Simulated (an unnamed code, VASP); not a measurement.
# One calculation of I, two programs

```
I
1.0
    -1.61746    1.61746    4.26481
     1.61746   -1.61746    4.26481
     1.61746    1.61746   -4.26481
I
1
Direct
  0.00000 0.00000 0.00000
```

Alike in both runs: task electric field gradients; functional PBEsol; k mesh 18 × 18 × 18; occupations fermi-dirac, width 0.08 eV; no spin polarisation.

|  | VASP | unnamed code |
| --- | --- | --- |
| version | VASP 6.6.1 | unnamed code |
| potentials or method | VASP PAW PBE potentials, release 64 (I) | PAW with the unnamed code's default frozen-core files, scalar-relativistic |
| plane-wave cutoff (eV) | 520 | 420 |
| valence electrons in the cell | 7 | 17 |

The unnamed code gave:

| Quantity | Value |
| --- | --- |
| pressure (GPa) | -1.4 |
| traceless stress, the component that is largest in VASP (GPa) | 0.91 |
| size of Vzz on the site where it differs most (V/Å²) | 813.6 |

Task: What did VASP give for the same quantities?

Result: Pressure (GPa): -1.4; traceless stress, the component that is largest in VASP (GPa): 0.91; size of Vzz on the site where it differs most (V/Å²): 792.2.

VASP's potentials were made for PBE, not for PBEsol. VASP's potentials hold 7 valence electrons a cell and the unnamed code's 17, so a difference there can come from the potentials and not from the codes.

Neither program's run includes spin-orbit coupling.

Run times:

- unnamed code: 16 s of wall time on 1 thread of an Arm Neoverse V2, started by `dft run input.yaml --threads 1 --pin off --max-ram 2048MiB --backend cpu --events-out ev --progress --plain --runs-dir out`.

Each time is that of a single run on a shared host, so it is rough. A time includes anything else that the run computed. The unnamed code was a development build.
